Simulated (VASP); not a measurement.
# Ti3C2 (P1) in VASP: single point with PBEsol

Aim: the single point of Ti3C2 with PBEsol.

Everything below comes from runs of VASP 6.6.1. Logs are shortened: lines on timing, memory, paths and dates and some standing lists are left out, and cuts for length are marked.

## (1) The cell of the first run

The typed cell holds 10 atoms: a = 3.067 Å, b = 3.067 Å, c = 15.117 Å, α = 90.00°, β = 90.00°, γ = 120.00°.

## (2) Single point, PBEsol (atoms moved at random)

File INCAR:

```
ALGO = Normal
EDIFF = 1E-6
ENCUT = 520
GGA = PS
ISIF = 2
ISMEAR = -1
LASPH = T
LCHARG = F
LREAL = F
LUSENCCL = F
LWAVE = F
NBANDS = 55
NELM = 100
PREC = Accurate
SIGMA = 0.05
```

File KPOINTS:

```
k-points
0
Gamma
  10 10 2
```

File POSCAR:

```
Ti3C2
1.0
    3.0666049652      0.0000000000      0.0000000000
   -1.5333024826      2.6557578032      0.0000000000
    0.0000000000      0.0000000000     15.1171500700
Ti C
6 4
Direct
   -0.0150950000     -0.0061900000      0.5026340000
   -0.0013360000     -0.0021410000      0.0006240000
    0.3467220000      0.6820670000      0.6569780000
    0.6452900000      0.3161550000      0.1580010000
    0.6520090000      0.3425670000      0.3429620000
    0.3354470000      0.6742520000      0.8444200000
    0.3506880000      0.6726170000      0.0870500000
    0.6715230000      0.3272850000      0.5882460000
    0.3362160000      0.6639240000      0.4141440000
    0.6679560000      0.3148840000      0.9124710000
```

Potentials or basis: VASP PAW PBE potentials, release 64 (Ti_sv, C).

Run with:

```sh
cat potpaw_PBE.64/Ti_sv/POTCAR potpaw_PBE.64/C/POTCAR > POTCAR
mpirun -np 1 vasp_std > vasp.out
```

OUTCAR:

```text
EDIFF = 1E-6
   ENCUT = 520
   GGA = PS
   ISIF = 2
   ISMEAR = -1
   LASPH = T
   LREAL = F
   NELM = 100
   PREC = Accurate

 ion  position               nearest neighbor table
   1  0.985  0.994  0.503-   8 2.15   9 2.18   8 2.19   9 2.23   8 2.24   9 2.25   3 2.88
   2  0.999  0.998  0.001-   7 2.16  10 2.18   7 2.22  10 2.22   7 2.22  10 2.25
   3  0.347  0.682  0.657-   8 2.00   8 2.07   8 2.08   6 2.83   1 2.88
   4  0.645  0.316  0.158-   7 2.02   7 2.04   7 2.16   5 2.80
   5  0.652  0.343  0.343-   9 2.01   9 2.10   9 2.11   4 2.80
   6  0.335  0.674  0.844-  10 1.99  10 2.05  10 2.11   3 2.83
   7  0.351  0.673  0.087-   4 2.02   4 2.04   4 2.16   2 2.16   2 2.22   2 2.22
   8  0.672  0.327  0.588-   3 2.00   3 2.07   3 2.08   1 2.15   1 2.19   1 2.24
   9  0.336  0.664  0.414-   5 2.01   5 2.10   5 2.11   1 2.18   1 2.23   1 2.25
  10  0.668  0.315  0.912-   6 1.99   6 2.05   6 2.11   2 2.18   2 2.22   2 2.25

  LATTYP: Found a hexagonal cell.
 ALAT       =     3.0666049652
 C/A-ratio  =     4.9296046415

  Lattice vectors:

 A1 = (   3.0666049652,   0.0000000000,   0.0000000000)
 A2 = (  -1.5333024826,   2.6557578032,   0.0000000000)
 A3 = (   0.0000000000,   0.0000000000,  15.1171500700)

Analysis of symmetry for initial positions (statically):
=====================================================================
 Subroutine PRICEL returns:
 Original cell was already a primitive cell.

 Routine SETGRP: Setting up the symmetry group for a
 hexagonal supercell.

 Subroutine GETGRP returns: Found  1 space group operations
 (whereof  1 operations were pure point group operations)
 out of a pool of 24 trial point group operations.

The static configuration has the point symmetry C_1 .

Analysis of symmetry for dynamics (positions and initial velocities):
=====================================================================
 Subroutine PRICEL returns:
 Original cell was already a primitive cell.

 Routine SETGRP: Setting up the symmetry group for a
 hexagonal supercell.

 Subroutine GETGRP returns: Found  1 space group operations
 (whereof  1 operations were pure point group operations)
 out of a pool of 24 trial point group operations.

The dynamic configuration has the point symmetry C_1 .

 Subroutine INISYM returns: Found  1 space group operations
 (whereof  1 operations are pure point group operations),
 and found     1 'primitive' translations

----------------------------------------------------------------------------------------

                                     Primitive cell

  volume of cell :     123.1165

  direct lattice vectors                    reciprocal lattice vectors
     3.066604965  0.000000000  0.000000000     0.326093518  0.188270180 -0.000000000
    -1.533302483  2.655757803  0.000000000     0.000000000  0.376540360  0.000000000
     0.000000000  0.000000000 15.117150070     0.000000000 -0.000000000  0.066150035

  length of vectors
     3.066604965  3.066604965 15.117150070     0.376540360  0.376540360  0.066150035

  position of ions in fractional coordinates (direct lattice)
     0.984905000  0.993810000  0.502634000
     0.998664000  0.997859000  0.000624000
     0.346722000  0.682067000  0.656978000
     0.645290000  0.316155000  0.158001000
     0.652009000  0.342567000  0.342962000
     0.335447000  0.674252000  0.844420000
     0.350688000  0.672617000  0.087050000
     0.671523000  0.327285000  0.588246000
     0.336216000  0.663924000  0.414144000
     0.667956000  0.314884000  0.912471000

  ion indices of the primitive-cell ions
   primitive index   ion index
                 1           1
                 2           2
                 3           3
                 4           4
                 5           5
                 6           6
                 7           7
                 8           8
                 9           9
                10          10

----------------------------------------------------------------------------------------

 KPOINTS: k-points

Automatic generation of k-mesh.
 Grid dimensions read from file:
 generate k-points for:   10   10    2

 Generating k-lattice:

  Cartesian coordinates                     Fractional coordinates (reciprocal lattice)
     0.032609352  0.018827018 -0.000000000     0.100000000  0.000000000  0.000000000
     0.000000000  0.037654036  0.000000000     0.000000000  0.100000000  0.000000000
     0.000000000 -0.000000000  0.033075017     0.000000000  0.000000000  0.500000000

  Length of vectors
     0.037654036  0.037654036  0.033075017

  Shift w.r.t. Gamma in fractional coordinates (k-lattice)
     0.000000000  0.000000000  0.000000000

 Subroutine IBZKPT returns following result:
 ===========================================

 Found    104 irreducible k-points:

 Following reciprocal coordinates:
            Coordinates               Weight
  0.000000  0.000000  0.000000      1.000000
  0.100000  0.000000  0.000000      2.000000
  0.000000  0.100000  0.000000      2.000000
 -0.100000  0.100000  0.000000      2.000000
  0.200000  0.000000  0.000000      2.000000
  0.000000  0.200000  0.000000      2.000000
[... 16 lines left out ...]
 -0.200000  0.300000  0.000000      2.000000
  0.100000  0.200000  0.000000      2.000000
 [... further k-points ...]
   k-points           NKPTS =    104   k-points in BZ     NKDIM =    104   number of bands    NBANDS=     55
   number of dos      NEDOS =    301   number of ions     NIONS =     10
   total plane-waves  NPLWV =  64512
   dimension x,y,z NGX =    24 NGY =   24 NGZ =  112
   dimension x,y,z NGXF=    48 NGYF=   48 NGZF=  224
   ions per type =               6   4
   NGX,Y,Z   is equivalent  to a cutoff of  13.01, 13.01, 12.32 a.u.
   NGXF,Y,Z  is equivalent  to a cutoff of  26.02, 26.02, 24.63 a.u.
 SYSTEM =  unknown system
   PREC   = accura    normal or accurate (medium, high low for compatibility)
   ISTART =      0    job   : 0-new  1-cont  2-samecut
   ICHARG =      2    charge: 1-file 2-atom 10-const
   ISPIN  =      1    spin polarized calculation?
   LNONCOLLINEAR =      F non collinear calculations
   LSORBIT =      F    spin-orbit coupling
   LASPH  =      T    aspherical Exc in radial PAW
   ENCUT  =  520.0 eV  38.22 Ry    6.18 a.u.   5.70  5.70 28.11*2*pi/ulx,y,z
   NELM   =    100;   NELMIN=  2; NELMDL= -5     # of ELM steps
   EDIFF  = 0.1E-05   stopping-criterion for ELM
   LREAL  =      F    real-space projection
   EDIFFG = 0.1E-04   stopping-criterion for IOM
   NSW    =      0    number of steps for IOM
   IBRION =     -1    ionic relax: 0-MD 1-quasi-New 2-CG
   NFREE  =      0    steps in history (QN), initial steepest desc. (CG)
   ISIF   =      2    stress and relaxation
   ISYM   =      2    0-nonsym 1-usesym 2-fastsym
   POTIM  = 0.5000    time-step for ionic-motion
   TEBEG  =    0.0;   TEEND  =   0.0 temperature during run
   PSTRESS=    0.0 pullay stress
   NELECT =      88.0000    total number of electrons
   NUPDOWN=      -1.0000    fix difference up-down
   EMIN   =  10.00;   EMAX   =-10.00  energy-range for DOS
   EFERMI =   0.00;   METHOD = LEGACY
   ISMEAR =    -1;   SIGMA  =   0.05  broadening in eV -4-tet -1-fermi 0-gaus
   EFERMI_NEDOS =   21; number of points for ismear=-14 and -15
   IALGO  =     38    algorithm
   IMIX   =      4    mixing-type and parameters
     AMIX     =   0.40;   BMIX     =  1.00
     AMIX_MAG =   1.60;   BMIX_MAG =  1.00
  volume/ion in A,a.u.               =      12.31        83.08
  Fermi-wavevector in a.u.,A,eV,Ry     =   1.463739  2.766066 29.150916  2.142532
  Thomas-Fermi vector in A             =   2.579798
   LORBIT       =      0    0 simple, 1 ext, 2 COOP (PROOUT), +10 PAW based schemes
   GGA     = PS    functional components
   LHFCALC =     F    Hartree Fock is set to
   AEXX    =    0.0000 exact exchange contribution
   IVDW    =     0    specifies the selected vdW correction
   LEPSILON=     F    determine dielectric tensor
   LRPA    =     F    only Hartree local field effects (RPA)
 non-spin polarized calculation
  energy-cutoff  :      520.00
  volume of cell :      123.12
 maximum number of plane-waves:      3348
   NGX = 11   NGY = 11   NGZ = 57

 number of electron      87.9999999 magnetization

 Free energy of the ion-electron system (eV)
  ---------------------------------------------------
  ext. energy  EPLUGINS =         0.00000000
  ---------------------------------------------------
  free energy    TOTEN  =       -95.99713661 eV

  energy without entropy =      -95.97239188  energy(sigma->0) =      -95.98476424

 E-fermi :   8.5321     XC(G=0): -12.0669

 val. band max:        8.5234080999   @ k =   0.2000   0.2000   0.5000
 cond. band min:       8.5363407188   @ k =  -0.2000   0.4000   0.5000
 fundamental gap:      0.0129326189
 Fermi energy:         8.5320686626

 k-point     1 :       0.0000    0.0000    0.0000
  band No.  band energies     occupation
      1     -48.1888      2.00000
      2     -48.1592      2.00000
      3     -48.1551      2.00000
      4     -48.1309      2.00000
      5     -48.0367      2.00000
      6     -48.0274      2.00000
[... 47 lines left out ...]
     54      10.1761      0.00000
     55      10.2353      0.00000

 k-point     2 :       0.1000    0.0000    0.0000
  band No.  band energies     occupation
      1     -48.1838      2.00000
      2     -48.1540      2.00000
      3     -48.1499      2.00000
      4     -48.1259      2.00000
      5     -48.0332      2.00000
      6     -48.0239      2.00000
[... 47 lines left out ...]
     54      10.0863      0.00000
     55      10.3854      0.00000

 k-point     3 :       0.0000    0.1000    0.0000
  band No.  band energies     occupation
      1     -48.1838      2.00000
      2     -48.1541      2.00000
      3     -48.1499      2.00000
      4     -48.1260      2.00000
      5     -48.0332      2.00000
      6     -48.0238      2.00000
[... 1152 lines left out ...]
 k-point    23 :      -0.2000    0.3000    0.0000
  band No.  band energies     occupation
      1     -48.1597      2.00000
      2     -48.1295      2.00000
      3     -48.1253      2.00000
      4     -48.1022      2.00000
      5     -48.0168      2.00000
      6     -48.0071      2.00000
[... 47 lines left out ...]
     54      10.4254      0.00000
     55      10.7639      0.00000

 k-point    24 :       0.1000    0.2000    0.0000
  band No.  band energies     occupation
      1     -48.1598      2.00000
      2     -48.1293      2.00000
      3     -48.1253      2.00000
      4     -48.1020      2.00000
      5     -48.0168      2.00000
      6     -48.0074      2.00000
[... 47 lines left out ...]
     54      10.4809      0.00000
     55      10.7474      0.00000

 [... further k-points ...]

------------------------ aborting loop because EDIFF is reached ----------------------------------------

  FORCE on cell =-STRESS in cart. coord.  units (eV):
  Direction    XX          YY          ZZ          XY          YZ          ZX
  --------------------------------------------------------------------------------------
  -------------------------------------------------------------------------------------
  Total       -3.8777131     -2.9331407     -3.7258761     -0.2550110      0.7198788     -0.6277060
  in kB      -50.4626479    -38.1704477    -48.4867157     -3.3185881      9.3681477     -8.1686560
  external PRESSURE =     -45.7066038 kB  Pullay stress =       0.0000000 kB

 VOLUME and BASIS-vectors are now :
 -----------------------------------------------------------------------------
  energy-cutoff  :      520.00
  volume of cell :      123.12
      direct lattice vectors                 reciprocal lattice vectors
     3.066604965  0.000000000  0.000000000     0.326093518  0.188270180 -0.000000000
    -1.533302483  2.655757803  0.000000000     0.000000000  0.376540360  0.000000000
     0.000000000  0.000000000 15.117150070     0.000000000 -0.000000000  0.066150035

 POSITION                                       TOTAL-FORCE (eV/Angst)
 -----------------------------------------------------------------------------------
      1.49650      2.63932      7.59839         0.662259      0.132183     -0.593353
      1.53249      2.65007      0.00943         0.426420     -0.100464      0.049789
      0.01744      1.81140      9.93164         0.017483     -0.621035      0.128407
      1.49409      0.83963      2.38852         0.720241      0.519500     -0.480705
      1.47420      0.90977      5.18461         0.650735     -0.293995      0.755767
     -0.00515      1.79065     12.76522         0.326592     -0.723829     -0.069941
      0.04410      1.78631      1.31595        -0.953265     -0.685105     -0.149071
      1.55747      0.86919      8.89260        -0.429092      0.582498     -0.343288
      0.01305      1.76322      6.26068        -0.898853      0.235661      0.125067
      1.56554      0.83626     13.79396        -0.522520      0.954584      0.577328
 -----------------------------------------------------------------------------------
    total drift:                                0.000067      0.000303     -0.000280

  FREE ENERGIE OF THE ION-ELECTRON SYSTEM (eV)
  ---------------------------------------------------
  free  energy   TOTEN  =       -95.9971366121 eV

  energy  without entropy=      -95.9723918758  energy(sigma->0) =      -95.98476424
```

Wall time 6.5 min (1 × NVIDIA H100 80GB with 1 thread of Intel Xeon Platinum 8481C at 2.70GHz (Sapphire Rapids), shared host); peak memory 1.6 GiB.

Results:

| Quantity | Value |
| --- | --- |
| Free energy | -95.9971 eV |
| Pressure | -4.6 GPa |
| Largest force | 1.232 eV/Å |
| Band gap on the k mesh | zero (bands 44 and 45 overlap by 0.56 eV) |

Forces in eV/Å, atoms in the order of the input:
```
Ti   0.662  0.132 -0.593
Ti   0.426 -0.100  0.050
Ti   0.017 -0.621  0.128
Ti   0.720  0.519 -0.481
Ti   0.651 -0.294  0.756
Ti   0.327 -0.724 -0.070
C   -0.953 -0.685 -0.149
C   -0.429  0.582 -0.343
C   -0.899  0.236  0.125
C   -0.523  0.955  0.577
```

Caveat: the cell differs from its parent crystal (atoms moved at random); the cell stands under tension; the PAW data sets were made with another functional, which shifts forces and pressure a little.
